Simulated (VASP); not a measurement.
A run of VASP 6.6.1 is set up as follows.

INCAR

```
PREC = Accurate
ENCUT = 700
EDIFF = 1E-6
ISMEAR = -1
SIGMA = 0.05
LREAL = Auto
LASPH = True
NELM = 120
ALGO = Normal
ISIF = 2
LWAVE = False
LCHARG = False
GGA = PS
NBANDS = 206
ISYM = -1
GGA_COMPAT = False
```

Contents of KPOINTS:

```
explicit points
1
Reciprocal
  0.25000000   0.25000000   0.25000000 1
```

The input POSCAR:

```
Al3GaN4
1.0
    8.8142012371      0.0000000000      0.0000000000
    0.0000000000      8.8142012371      0.0000000000
    0.0000000000      0.0000000000      8.8142012371
Al Ga N
24 8 32
Direct
    0.9977670000      0.9997960000      0.9983380000
    0.9967260000      0.9998610000      0.5013310000
    0.9991660000      0.4999130000      0.9982480000
    0.9977330000      0.4998620000      0.5015010000
    0.5016990000      0.9998770000      0.9996470000
    0.5029100000      0.9999380000      0.5001610000
    0.2497350000      0.2508000000      0.9988550000
    0.2496350000      0.7493210000      0.9990780000
    0.7497660000      0.2490590000      0.9990660000
    0.7497570000      0.2492980000      0.5007630000
    0.7498350000      0.7504810000      0.9989010000
    0.7498210000      0.7507100000      0.5006660000
    0.2497390000      0.4998190000      0.2483450000
    0.2483470000      0.5000030000      0.7514420000
    0.7484470000      0.9998670000      0.2495730000
    0.7498200000      0.9998660000      0.7501090000
    0.7498510000      0.4998670000      0.2494970000
    0.7511370000      0.4999270000      0.7502600000
    0.9978590000      0.2505720000      0.7509150000
    0.9978850000      0.7494050000      0.7506680000
    0.5015830000      0.2494500000      0.2487120000
    0.5017170000      0.2491770000      0.7506960000
    0.5015380000      0.7507180000      0.2490610000
    0.5015240000      0.7504880000      0.7511460000
    0.5004790000      0.5001790000      0.9998570000
    0.5021110000      0.5002110000      0.5003330000
    0.2499870000      0.2508360000      0.5009970000
    0.2500070000      0.7492390000      0.5011420000
    0.2514470000      0.0001650000      0.2482290000
    0.2498760000      0.0001550000      0.7519980000
    0.9980110000      0.2506400000      0.2491460000
    0.9981420000      0.7491560000      0.2488950000
    0.1241420000      0.1249390000      0.1184000000
    0.1185010000      0.1249800000      0.6256440000
    0.1272680000      0.6218530000      0.1213400000
    0.1211670000      0.6220740000      0.6285890000
    0.6256360000      0.1251490000      0.1245380000
    0.6256700000      0.1251880000      0.6257720000
    0.6287990000      0.6283250000      0.1276910000
    0.6289040000      0.6284550000      0.6290540000
    0.3725410000      0.3716780000      0.1278630000
    0.3759060000      0.3758610000      0.6321320000
    0.3786300000      0.8715430000      0.1207820000
    0.3814380000      0.8757310000      0.6256030000
    0.8711880000      0.3784210000      0.1208120000
    0.8742840000      0.3746280000      0.6253960000
    0.8712480000      0.8783940000      0.1219040000
    0.8744880000      0.8748210000      0.6260340000
    0.3815300000      0.1253620000      0.3756930000
    0.3788730000      0.1284280000      0.8788570000
    0.3755960000      0.6249290000      0.3687850000
    0.3725300000      0.6280480000      0.8716140000
    0.8713210000      0.1220430000      0.3775390000
    0.8743440000      0.1251110000      0.8746780000
    0.8711820000      0.6220220000      0.3784150000
    0.8743710000      0.6251710000      0.8755070000
    0.1242840000      0.3814920000      0.3752460000
    0.1243490000      0.3746940000      0.8750010000
    0.1217470000      0.8783690000      0.3777170000
    0.1212160000      0.8715880000      0.8781260000
    0.6286520000      0.3716340000      0.3720120000
    0.6285310000      0.3726290000      0.8721430000
    0.6255470000      0.8747900000      0.3752170000
    0.6257310000      0.8756130000      0.8750910000
```

Potentials or basis: VASP PAW PBE potentials, release 64 (Al, Ga_d, N).

Run with:

```sh
$ cat potpaw_PBE.64/Al/POTCAR potpaw_PBE.64/Ga_d/POTCAR potpaw_PBE.64/N/POTCAR > POTCAR
$ mpirun -np 1 vasp_std > vasp.out
```

Question: What does it give for the band gap on the k mesh?

Answer: 4.10 eV.

Question: Predict the pressure.

Answer: -0.2 GPa.

Question: Estimate the largest force.

Answer: 0.024 eV/Å.

Stress tensor (GPa, compression positive):
```
-0.21 -0.38 -0.37
-0.38 -0.15 -0.38
-0.37 -0.38 -0.19
```

Caveat: the PAW data sets were made with another functional, which shifts forces and pressure a little; a shifted mesh leaves out Γ, where band edges can lie. A k mesh can miss the band edges.

The PBEsol single point behind this (64 atoms in its input) needed 8.7 min of wall time on one MPI rank of Intel Xeon 6975P-C (Granite Rapids). The host was shared with other jobs, which can slow a run.
